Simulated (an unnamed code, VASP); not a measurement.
ZrO2: VASP beside the unnamed code

File POSCAR:

```
ZrO2
1.0
    0.0000000000      2.5447136197      2.5447136197
    2.5447136197      0.0000000000      2.5447136197
    2.5447136197      2.5447136197      0.0000000000
Zr O
1 2
Direct
    0.0000000000      0.0000000000      0.0000000000
    0.2500000000      0.2500000000      0.2500000000
    0.7500000000      0.7500000000      0.7500000000
```

File INCAR.step1:

```
SYSTEM = ZrO2
  PREC = Accurate
  ENCUT = 520
  EDIFF = 1E-5
  ISMEAR = 0
  SIGMA = 0.01
  LREAL = .False.
  LASPH = .True.
  NELM = 120
  ALGO = Normal
  ISIF = 2
  LWAVE = .True.
  LCHARG = .False.
  GGA = PE
  NBANDS = 19
  GGA_COMPAT = .False.
```

The input INCAR.step2:

```
SYSTEM = ZrO2
  PREC = Accurate
  ENCUT = 520
  EDIFF = 1E-6
  ISMEAR = 0
  SIGMA = 0.01
  LREAL = .False.
  LASPH = .True.
  NELM = 120
  ALGO = Normal
  ISIF = 2
  LWAVE = .False.
  LCHARG = .False.
  GGA = PE
  LHFCALC = .True.
  AEXX = 0.25
  PRECFOCK = Normal
  ISTART = 1
  NBANDS = 19
  GGA_COMPAT = .False.
```

Contents of KPOINTS:

```
regular mesh
0
Gamma
  6 6 6
  0 0 0
```

Input for the unnamed code:

```yaml
crystal:
  lattice:
    - [0.0, 2.5447136197, 2.5447136197]
    - [2.5447136197, 0.0, 2.5447136197]
    - [2.5447136197, 2.5447136197, 0.0]
  atoms:
    - { symbol: Zr, position: [0.0, 0.0, 0.0] }
    - { symbol: O, position: [0.25, 0.25, 0.25] }
    - { symbol: O, position: [0.75, 0.75, 0.75] }
kpoints:
  mp_grid: { grid: [6, 6, 6] }
  band_path:
    path:
      - [0.0, 0.0, 0.0]
      - [0.5, 0.0, 0.5]
      - [0.625, 0.25, 0.625]
      - [0.375, 0.375, 0.75]
      - [0.5, 0.5, 0.5]
      - [0.5, 0.25, 0.75]
      - [0.0, 0.5, 0.5]
    npoints: 1
hamiltonian:
  xc: pbe0
scf:
  occupations: { method: fixed }
  n_extra_bands: 4
output:
  forces: true
  stress: true
  eigenvalues: true
```

Alike in both runs: task single point; functional PBE0; k mesh 6 × 6 × 6; no spin polarisation.

|  | VASP | unnamed code |
| --- | --- | --- |
| version | VASP 6.6.1 | unnamed code |
| potentials or method | VASP PAW PBE potentials, release 64 (Zr_sv, O) | plane waves, PAW |
| plane-wave cutoff (eV) | 520 | 420 |
| occupations | gaussian, width 0.01 eV | fixed |
| valence electrons in the cell | 24 | 24 |

The unnamed code gave:

* gap on the k mesh at the Fermi level (eV): 5.73
* pressure (GPa): -2.9

Problem. What did VASP give for the same quantities?

Solution. gap on the k mesh at the Fermi level (eV): 5.73; pressure (GPa): -2.5.

The unnamed code's warnings: stress exchange threshold loose, stress scf threshold loose.

Time and hardware:

- unnamed code: 34 s of wall time on 2 threads of an Arm Neoverse V2, started by `dft run input.yaml --threads 2 --pin off --max-ram 2211MiB --backend cpu --events-out ev --progress --plain --runs-dir out`.

Each time is that of a single run on a host shared with other jobs, which can slow it. A run may also have computed things that aren't shown. The unnamed code was a development build. These times show the scale of the cost.
